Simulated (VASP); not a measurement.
# PIr (F-43m) in VASP: single point with PBE

Aim: the single point of PIr with PBE.

Program: VASP 6.6.1. These are calculated values, not measurements. Logs are shortened: lines on timing, memory, paths and dates and some standing lists are left out, and cuts for length are marked.

## (1) The cell of the first run

It takes space group F-43m (No. 216, cubic). Conventional cell: a = 5.082 Å, b = 5.082 Å, c = 5.082 Å, α = 90.00°, β = 90.00°, γ = 90.00°. P (site symmetry -43m) has 4 Ir at 2.20 Å within 2.9 Å. Within 2.9 Å of Ir (site symmetry -43m) lie 4 P at 2.20 Å.

## (2) Single point, PBE

Contents of INCAR:

```
PREC     = Accurate       # precision mode
ENCUT    = 500            # plane-wave cutoff, eV
EDIFF    = 1E-6           # SCF threshold, eV
ISMEAR   = 0              # smearing method
SIGMA    = 0.0319         # smearing width, eV
LREAL    = F              # projectors in reciprocal space
LASPH    = T              # aspherical terms in the spheres
NELM     = 120            # most SCF steps
ALGO     = Normal         # electronic algorithm
ISIF     = 2              # what is computed and relaxed
LWAVE    = F              # write WAVECAR
LCHARG   = F              # write CHGCAR
GGA      = PE             # functional
NBANDS   = 14             # bands
GGA_COMPAT= F
```

Contents of KPOINTS:

```
regular mesh
0
Gamma
  11 11 11
```

Contents of POSCAR:

```
PIr
1.0
    0.0000000000      2.5408490000      2.5408490000
    2.5408490000      0.0000000000      2.5408490000
    2.5408490000      2.5408490000      0.0000000000
P Ir
1 1
Direct
    0.2500000000      0.2500000000      0.2500000000
    0.0000000000      0.0000000000      0.0000000000
```

Potentials or basis: VASP PAW PBE potentials, release 64 (P, Ir).

Started as:

```bash
> cat potpaw_PBE.64/P/POTCAR potpaw_PBE.64/Ir/POTCAR > POTCAR
> mpirun -np 1 vasp_std > vasp.out
```

OUTCAR:

```text
PREC = Accurate
   ENCUT = 500
   EDIFF = 1E-6
   ISMEAR = 0
   LREAL = F
   LASPH = T
   NELM = 120
   ISIF = 2
   GGA = PE

 ion  position               nearest neighbor table
   1  0.250  0.250  0.250-   2 2.20   2 2.20   2 2.20   2 2.20
   2  0.000  0.000  0.000-   1 2.20   1 2.20   1 2.20   1 2.20

  LATTYP: Found a face centered cubic cell.
 ALAT       =     5.0816980000

  Lattice vectors:

 A1 = (   0.0000000000,   2.5408490000,   2.5408490000)
 A2 = (   2.5408490000,   0.0000000000,   2.5408490000)
 A3 = (   2.5408490000,   2.5408490000,   0.0000000000)

Analysis of symmetry for initial positions (statically):
=====================================================================
 Subroutine PRICEL returns:
 Original cell was already a primitive cell.

 Routine SETGRP: Setting up the symmetry group for a
 face centered cubic supercell.

 Subroutine GETGRP returns: Found 24 space group operations
 (whereof 24 operations were pure point group operations)
 out of a pool of 48 trial point group operations.

The static configuration has the point symmetry T_d .

Analysis of symmetry for dynamics (positions and initial velocities):
=====================================================================
 Subroutine PRICEL returns:
 Original cell was already a primitive cell.

 Routine SETGRP: Setting up the symmetry group for a
 face centered cubic supercell.

 Subroutine GETGRP returns: Found 24 space group operations
 (whereof 24 operations were pure point group operations)
 out of a pool of 48 trial point group operations.

The dynamic configuration has the point symmetry T_d .

 Subroutine INISYM returns: Found 24 space group operations
 (whereof 24 operations are pure point group operations),
 and found     1 'primitive' translations

----------------------------------------------------------------------------------------

                                     Primitive cell

  volume of cell :      32.8070

  direct lattice vectors                    reciprocal lattice vectors
     0.000000000  2.540849000  2.540849000    -0.196784618  0.196784618  0.196784618
     2.540849000  0.000000000  2.540849000     0.196784618 -0.196784618  0.196784618
     2.540849000  2.540849000  0.000000000     0.196784618  0.196784618 -0.196784618

  length of vectors
     3.593303116  3.593303116  3.593303116     0.340840957  0.340840957  0.340840957

  position of ions in fractional coordinates (direct lattice)
     0.250000000  0.250000000  0.250000000
     0.000000000  0.000000000  0.000000000

[... 82 lines left out ...]
   ISIF   =      2    stress and relaxation
   ISYM   =      2    0-nonsym 1-usesym 2-fastsym
   POTIM  = 0.5000    time-step for ionic-motion
   TEBEG  =    0.0;   TEEND  =   0.0 temperature during run
   PSTRESS=    0.0 pullay stress
   NELECT =      14.0000    total number of electrons
   NUPDOWN=      -1.0000    fix difference up-down
   EMIN   =  10.00;   EMAX   =-10.00  energy-range for DOS
   EFERMI =   0.00;   METHOD = LEGACY
   ISMEAR =     0;   SIGMA  =   0.03  broadening in eV -4-tet -1-fermi 0-gaus
   EFERMI_NEDOS =   21; number of points for ismear=-14 and -15
   IALGO  =     38    algorithm
   IMIX   =      4    mixing-type and parameters
     AMIX     =   0.40;   BMIX     =  1.00
     AMIX_MAG =   1.60;   BMIX_MAG =  1.00
  volume/ion in A,a.u.               =      16.40       110.70
  Fermi-wavevector in a.u.,A,eV,Ry     =   1.232524  2.329132 20.668814  1.519115
  Thomas-Fermi vector in A             =   2.367291
   LORBIT       =      0    0 simple, 1 ext, 2 COOP (PROOUT), +10 PAW based schemes
   GGA     = PE    functional components
   LHFCALC =     F    Hartree Fock is set to
   AEXX    =    0.0000 exact exchange contribution
   IVDW    =     0    specifies the selected vdW correction
   LEPSILON=     F    determine dielectric tensor
   LRPA    =     F    only Hartree local field effects (RPA)
 non-spin polarized calculation
 Gauss-broadening in eV      SIGMA  =   0.03
  energy-cutoff  :      500.00
  volume of cell :       32.81
 maximum number of plane-waves:       869
 NGX is ok and might be reduce to    28

 number of electron      14.0000000 magnetization

 Free energy of the ion-electron system (eV)
  ---------------------------------------------------
  ext. energy  EPLUGINS =         0.00000000
  ---------------------------------------------------
  free energy    TOTEN  =       -14.79288428 eV

  energy without entropy =      -14.79197983  energy(sigma->0) =      -14.79243205

 E-fermi :   8.1794     XC(G=0): -11.5760

 val. band max:        8.1407560752   @ k =  -0.2727   0.0909   0.0000
 cond. band min:       8.1836774234   @ k =   0.3636   0.2727   0.0000
 fundamental gap:      0.0429213481
 Fermi energy:         8.1793746389

 k-point     1 :       0.0000    0.0000    0.0000
  band No.  band energies     occupation
      1      -5.8928      2.00000
      2       1.7296      2.00000
      3       1.7296      2.00000
      4       1.7296      2.00000
      5       4.8838      2.00000
      6       4.8838      2.00000
      7      12.0933      0.00000
      8      13.6251      0.00000
      9      13.6251      0.00000
     10      13.6251      0.00000
     11      16.0848      0.00000
     12      16.0848      0.00000
     13      16.0848      0.00000
     14      21.7654      0.00000
[... 377 lines left out ...]
      1      -4.7974      2.00000
      2       1.2965      2.00000
      3       2.1105      2.00000
      4       2.2197      2.00000
      5       4.5131      2.00000
      6       5.2225      2.00000
      7       8.8890      0.00000
      8      10.2568      0.00000
      9      12.8766      0.00000
     10      14.7656      0.00000
     11      15.4914      0.00000
     12      16.7696      0.00000
     13      17.1462      0.00000
     14      21.0847      0.00000

 [... further k-points ...]
[... 5 lines left out ...]
  --------------------------------------------------------------------------------------
  -------------------------------------------------------------------------------------
  Total        4.5790784      4.5790784      4.5790784      0.0000000     -0.0000000     -0.0000000
  in kB      223.6258959    223.6258959    223.6258959      0.0000000     -0.0000000     -0.0000000
  external PRESSURE =     223.6258959 kB  Pullay stress =       0.0000000 kB

 VOLUME and BASIS-vectors are now :
 -----------------------------------------------------------------------------
  energy-cutoff  :      500.00
  volume of cell :       32.81
      direct lattice vectors                 reciprocal lattice vectors
     0.000000000  2.540849000  2.540849000    -0.196784618  0.196784618  0.196784618
     2.540849000  0.000000000  2.540849000     0.196784618 -0.196784618  0.196784618
     2.540849000  2.540849000  0.000000000     0.196784618  0.196784618 -0.196784618

 POSITION                                       TOTAL-FORCE (eV/Angst)
 -----------------------------------------------------------------------------------
      1.27042      1.27042      1.27042         0.000000      0.000000      0.000000
      0.00000      0.00000      0.00000        -0.000000     -0.000000     -0.000000
 -----------------------------------------------------------------------------------
    total drift:                               -0.000000     -0.000000     -0.000000

  FREE ENERGIE OF THE ION-ELECTRON SYSTEM (eV)
  ---------------------------------------------------
  free  energy   TOTEN  =       -14.7928842759 eV

  energy  without entropy=      -14.7919798255  energy(sigma->0) =      -14.79243205
```

OSZICAR:

```text
N       E                     dE             d eps       ncg     rms          rms(c)
DAV:   1     0.831447672647E+02    0.83145E+02   -0.60521E+03  1584   0.883E+02
DAV:   2    -0.115550065595E+02   -0.94700E+02   -0.82008E+02  1604   0.220E+02
DAV:   3    -0.154449696079E+02   -0.38900E+01   -0.38415E+01  2066   0.491E+01
DAV:   4    -0.155012577050E+02   -0.56288E-01   -0.56261E-01  1856   0.637E+00
DAV:   5    -0.155025344670E+02   -0.12768E-02   -0.12766E-02  2186   0.944E-01    0.192E+01
DAV:   6    -0.148828891943E+02    0.61965E+00   -0.24478E+00  2180   0.174E+01    0.618E+00
DAV:   7    -0.148172704168E+02    0.65619E-01   -0.23974E-01  1994   0.552E+00    0.464E+00
DAV:   8    -0.147929994432E+02    0.24271E-01   -0.20597E-02  2066   0.113E+00    0.272E-01
DAV:   9    -0.147928590172E+02    0.14043E-03   -0.20880E-03  2226   0.451E-01    0.125E-01
DAV:  10    -0.147928835191E+02   -0.24502E-04   -0.15588E-04  1976   0.857E-02    0.357E-02
DAV:  11    -0.147928837140E+02   -0.19489E-06   -0.20331E-05  2126   0.530E-02    0.214E-02
DAV:  12    -0.147928842759E+02   -0.56189E-06   -0.41622E-06  1946   0.164E-02
   1 F= -.14792884E+02 E0= -.14792432E+02  d E =-.904450E-03
```

Wall time 11 s (1 thread of Intel Xeon 6975P-C (Granite Rapids), shared host); peak memory 0.17 GiB.

What came out:

```
Free energy            : -14.7929 eV
Pressure               : 22.4 GPa
Band gap on the k mesh : zero (bands 7 and 8 overlap by 4.63 eV)
```

Caveat: the cell stands under pressure; spin-orbit coupling is left out, which moves the levels of the heavy elements.

The gap in the log of VASP goes by the Fermi energy; the results here count the filled bands.